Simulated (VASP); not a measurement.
# BaMg2B2 in VASP: further runs, part 2 of 2

VASP 6.6.1. The steps go on from the part before.

### Step 3. Single point, PBE

INCAR

```
  PREC = Accurate
  ENCUT = 520
  EDIFF = 1E-7
  ISMEAR = 0
  SIGMA = 0.2
  LREAL = F
  LASPH = T
  NELM = 60
  ALGO = Fast
  ISIF = 2
  LWAVE = F
  LCHARG = T
  GGA = PE
  LELF = T
  LVHAR = T
  NBANDS = 31
```

KPOINTS

```
Automatic mesh
0
Gamma
  6 4 4
```

POSCAR

```
BaMg2B2
1.0
   -3.1385539672     -3.1381408138      0.0000000000
    0.0000000000      3.1381408138      4.6437899366
   -3.1385539672      6.2762816275     -4.6437899366
Ba Mg B
2 4 4
Direct
    0.5000000000      0.5000000000      0.5000000000
    1.0000000000      0.0000000000      0.0000000000
    0.6250000000      0.3750000000      0.8750000000
    0.1250000000      0.8750000000      0.3750000000
    0.8750000000      0.1250000000      0.6250000000
    0.3750000000      0.6250000000      0.1250000000
    0.2944965037      0.8834895112      0.7055034963
    0.7944965037      0.3834895112      0.2055034963
    0.2055034963      0.6165104888      0.7944965037
    0.7055034963      0.1165104888      0.2944965037
```

Potentials or basis: VASP PAW PBE potentials, release 64 (Ba_sv, Mg, B).

The run is started by

```
> cat potpaw_PBE.64/Ba_sv/POTCAR potpaw_PBE.64/Mg/POTCAR potpaw_PBE.64/B/POTCAR > POTCAR
> mpirun -np 1 vasp_std > vasp.out
```

It took 5.7 min on 1 thread of Intel Xeon 6975P-C (Granite Rapids), shared host; peak memory 0.48 GiB.

The run converged. Its results:

```yaml
Free_energy: -33.7350 eV
Pressure: 0.4 GPa
Largest_force: 0.036 eV/Å
Band_gap_on_the_k_mesh: zero (bands 20 and 21 overlap by 1.38 eV)
```

Forces on the atoms (eV/Å):
```
Ba   0.000  0.000  0.000
Ba   0.000  0.000  0.000
Mg   0.007 -0.005  0.003
Mg   0.007 -0.005  0.003
Mg  -0.007  0.005 -0.003
Mg  -0.007  0.005 -0.003
B   -0.013  0.002  0.034
B   -0.013  0.002  0.034
B    0.013 -0.002 -0.034
B    0.013 -0.002 -0.034
```

Stress tensor (GPa, compression positive):
```
 0.46  0.03 -0.11
 0.03  0.30  0.05
-0.11  0.05  0.50
```

Levels at points of the mesh, in eV from the Fermi level:
```csv
k point,band 17,band 18,band 19,band 20,band 21,band 22,band 23,band 24
"(0.00, 0.00, 0.00)",-0.86,-0.86,-0.54,-0.54,0.13,0.64,1.25,1.42
"(0.50, 0.00, 0.00)",-1.83,-1.83,-1.18,-1.18,0.00,0.00,2.11,2.11
"(0.00, 0.50, 0.00)",-1.45,-1.45,0.74,0.74,1.01,1.01,1.44,1.44
"(0.50, 0.50, 0.00)",-2.43,-1.96,-1.20,-0.23,0.64,1.25,1.42,1.91
"(0.00, 0.00, 0.50)",-1.43,-1.43,-0.42,-0.42,-0.12,-0.12,1.44,1.44
"(0.50, 0.00, 0.50)",-2.43,-1.96,-1.21,-0.23,0.64,1.25,1.42,1.91
"(0.00, 0.50, 0.50)",-1.30,-0.77,-0.60,0.64,1.25,1.28,1.42,1.59
"(0.50, 0.50, 0.50)",-1.83,-1.83,-1.18,-1.18,0.00,0.00,2.11,2.11
```

Caveat: spin-orbit coupling is left out, which moves the levels of the heavy elements.

### Step 4. Single point, PBE

INCAR

```
SYSTEM = BaMg2B2
ALGO = Fast
EDIFF = 1E-6
ENCUT = 520
GGA = PE
ISIF = 2
ISMEAR = 0
LASPH = .True.
LCHARG = .False.
LREAL = .False.
LWAVE = .False.
NBANDS = 31
NELM = 100
PREC = Accurate
SIGMA = 0.2
```

KPOINTS

```
k-points
0
Gamma
  6 4 4
  0 0 0
```

POSCAR

```
BaMg2B2
1.0
   -3.1410955855     -3.1352775793      0.0023509457
   -0.0027165230      3.1348133599      4.6550383327
   -3.1310467576      6.2642745538     -4.6498983045
Ba Mg B
2 4 4
Direct
    0.5000023425      0.4999773992      0.5000176350
    1.0000346130      0.0000508994      0.0000109234
    0.6251414755      0.3749631465      0.8751268482
    0.1250516354      0.8749110770      0.3750501956
    0.8749116113      0.1250741523      0.6248615831
    0.3748794386      0.6250157064      0.1249517968
    0.2953475328      0.8833966734      0.7056922383
    0.7954794010      0.3833984103      0.2058274015
    0.2046154460      0.6166866250      0.7942704810
    0.7045365040      0.1165259103      0.2941908970
```

The run is started by

```
> cat potpaw_PBE.64/Ba_sv/POTCAR potpaw_PBE.64/Mg/POTCAR potpaw_PBE.64/B/POTCAR > POTCAR
> mpirun -np 1 vasp_std > vasp.out
```

It took 5 min on 1 thread of Intel Xeon 6975P-C (Granite Rapids), shared host; peak memory 0.47 GiB.

It converged, with:

```
Free energy            : -33.7356 eV
Pressure               : 0.4 GPa
Largest force          : 0.040 eV/Å
Band gap on the k mesh : zero (bands 20 and 21 overlap by 1.39 eV)
```

Forces in eV/Å, atoms in the order of the input:
```
Ba   0.000  0.000  0.000
Ba   0.002 -0.001  0.000
Mg   0.007  0.002  0.002
Mg   0.005  0.003 -0.001
Mg  -0.007 -0.001 -0.002
Mg  -0.007 -0.002  0.002
B   -0.001  0.007  0.035
B    0.002  0.006  0.040
B    0.000 -0.007 -0.036
B   -0.002 -0.005 -0.039
```

Levels at points of the mesh, in eV from the Fermi level:
| k point | band 18 | band 19 | band 20 | band 21 | band 22 | band 23 |
| --- | --- | --- | --- | --- | --- | --- |
| (0.00, 0.00, 0.00) | -0.84 | -0.54 | -0.53 | 0.14 | 0.64 | 1.24 |
| (0.50, 0.00, 0.00) | -1.83 | -1.17 | -1.17 | -0.01 | -0.01 | 2.08 |
| (0.00, 0.50, 0.00) | -1.45 | 0.73 | 0.74 | 1.02 | 1.02 | 1.44 |
| (0.50, 0.50, 0.00) | -1.95 | -1.20 | -0.24 | 0.66 | 1.24 | 1.43 |
| (0.00, 0.00, 0.50) | -1.42 | -0.42 | -0.41 | -0.12 | -0.12 | 1.45 |
| (0.50, 0.00, 0.50) | -1.95 | -1.19 | -0.24 | 0.63 | 1.23 | 1.44 |
| (0.00, 0.50, 0.50) | -0.77 | -0.58 | 0.63 | 1.23 | 1.27 | 1.43 |
| (0.50, 0.50, 0.50) | -1.82 | -1.17 | -1.17 | -0.01 | 0.00 | 2.09 |

Caveat: spin-orbit coupling is left out, which moves the levels of the heavy elements.

### Step 5. Relaxation of cell and atoms, PBE

INCAR

```
SYSTEM = BaMg2B2
PREC     = Accurate       ! precision mode
ENCUT    = 600            ! plane-wave cutoff, eV
EDIFF    = 1E-6           ! SCF threshold, eV
ISMEAR   = 0              ! smearing method
SIGMA    = 0.1            ! smearing width, eV
LREAL    = .FALSE.        ! projectors in reciprocal space
LASPH    = .TRUE.         ! aspherical terms in the spheres
NELM     = 80             ! most SCF steps
ALGO     = Fast           ! electronic algorithm
ISIF     = 3              ! what is computed and relaxed
LWAVE    = .FALSE.        ! write WAVECAR
LCHARG   = .FALSE.        ! write CHGCAR
GGA      = PE             ! functional
IBRION   = 2              ! ionic algorithm
NSW      = 100            ! ionic steps
EDIFFG   = -0.01          ! ionic threshold
```

KPOINTS

```
regular mesh
0
G
  10 10 10
  0 0 0
```

POSCAR

```
BaMg2B2
1.0
    0.0000000000      3.1431649986      4.6722110265
    3.1196048728      0.0000000000      4.6722110265
    3.1196048728      3.1431649986      0.0000000000
Ba Mg B
1 2 2
Direct
    0.0000000000      0.0000000000      0.0000000000
    0.2500000000      0.2500000000      0.2500000000
    0.7500000000      0.7500000000      0.7500000000
    0.5886187828      0.5886187828      0.4113812172
    0.4113812172      0.4113812172      0.5886187828
```

The run is started by

```
> cat potpaw_PBE.64/Ba_sv/POTCAR potpaw_PBE.64/Mg/POTCAR potpaw_PBE.64/B/POTCAR > POTCAR
> mpirun -np 1 vasp_std > vasp.out
```

It took 13 min on 1 thread of Intel Xeon 6975P-C (Granite Rapids), shared host; peak memory 0.56 GiB.

The run converged. Its results:

```
Free energy                           : -16.8537 eV
Relaxed volume                        : 18.42 Å³/atom
Relaxed cell                          : a = 5.619 Å, b = 5.620 Å, c = 4.446 Å, α = 66.68°, β = 66.71°, γ = 46.61°
Space group after relaxing (to 0.1 Å) : I4/mmm (No. 139)
Energy gained by relaxing             : 0.4 meV/atom
Ionic steps                           : 6
Pressure after relaxing               : 0.0 GPa
Band gap on the k mesh                : zero (bands 10 and 11 overlap by 1.64 eV)
```

Stress tensor (GPa, compression positive):
```
 0.00  0.00  0.00
 0.00  0.07  0.00
 0.00  0.00 -0.05
```

The path:
```csv
step,energy change (eV),largest force (eV/Å),pressure (GPa),volume (Å³)
1,0.0000,0.0049,0.33,91.63
2,-0.0016,0.0033,0.00,92.13
3,-0.0017,0.0063,-0.13,92.35
4,-0.0019,0.0379,-0.01,92.20
5,-0.0019,0.0424,-0.01,92.19
6,-0.0020,0.0008,0.01,92.09
```

Final structure:
```
CELL_PARAMETERS angstrom
0.00000 3.14284 4.65790
3.14523 0.00000 4.65790
3.14523 3.14284 0.00000
ATOMIC_POSITIONS crystal
Ba 0.00000 0.00000 0.00000
Mg 0.25000 0.25000 0.25000
Mg 0.75000 0.75000 0.75000
B 0.58885 0.58885 0.41115
B 0.41115 0.41115 0.58885
```

Levels at points of the mesh, in eV from the Fermi level:
| k point | band 6 | band 7 | band 8 | band 9 | band 10 | band 11 | band 12 | band 13 | band 14 |
| --- | --- | --- | --- | --- | --- | --- | --- | --- | --- |
| (0.00, 0.00, 0.00) | -4.30 | -3.61 | -0.88 | -0.88 | -0.57 | -0.56 | 0.12 | 2.91 | 3.02 |
| (0.50, 0.00, 0.00) | -5.54 | -3.07 | -2.80 | -1.97 | 0.61 | 1.21 | 1.40 | 1.89 | 2.17 |
| (0.50, 0.50, 0.00) | -5.76 | -1.33 | -1.32 | -0.80 | -0.61 | 1.23 | 1.56 | 1.57 | 3.84 |
| (0.50, 0.00, 0.50) | -4.20 | -3.12 | -2.71 | -2.45 | -1.24 | -0.25 | 2.59 | 3.22 | 3.92 |
| (0.00, 0.50, 0.50) | -4.20 | -3.11 | -2.71 | -2.45 | -1.23 | -0.25 | 2.59 | 3.21 | 3.92 |

Caveat: spin-orbit coupling is left out, which moves the levels of the heavy elements.

### Step 6. Overview

```tsv
task	cell	k mesh	cutoff (eV)	smearing	gap on the mesh (eV)	pressure (GPa)	largest force (eV/Å)
single point	a = 5.605, b = 5.605, c = 4.438 Å, angles 66.7, 66.7, 46.6°, 5 atoms, atomic positions A	10 × 10 × 10	520	gaussian 0.1 eV	none	0.4	0.02
single point	a = 4.438, b = 5.605, c = 8.415 Å, angles 92.3, 105.3, 113.3°, 10 atoms, atomic positions B	6 × 4 × 4	520	gaussian 0.2 eV	none	0.4	0.04
single point	a = 4.438, b = 5.612, c = 8.406 Å, angles 92.4, 105.3, 113.2°, 10 atoms, atomic positions C	6 × 4 × 4	520	gaussian 0.2 eV	none	0.4	0.04
relaxation of cell and atoms	relaxed from a = 5.631, b = 5.618, c = 4.428 Å, angles 67.0, 66.7, 46.4°, 5 atoms, atomic positions D	10 × 10 × 10	600	gaussian 0.1 eV	none	0.0	-
```

Alike in all rows: level PBE; potentials or basis VASP PAW PBE potentials, release 64 (Ba_sv, Mg, B); no spin polarisation.

Caveats: spin-orbit coupling is left out, which moves the levels of the heavy elements.

Absolute energies hang on the potentials; compare differences alone.
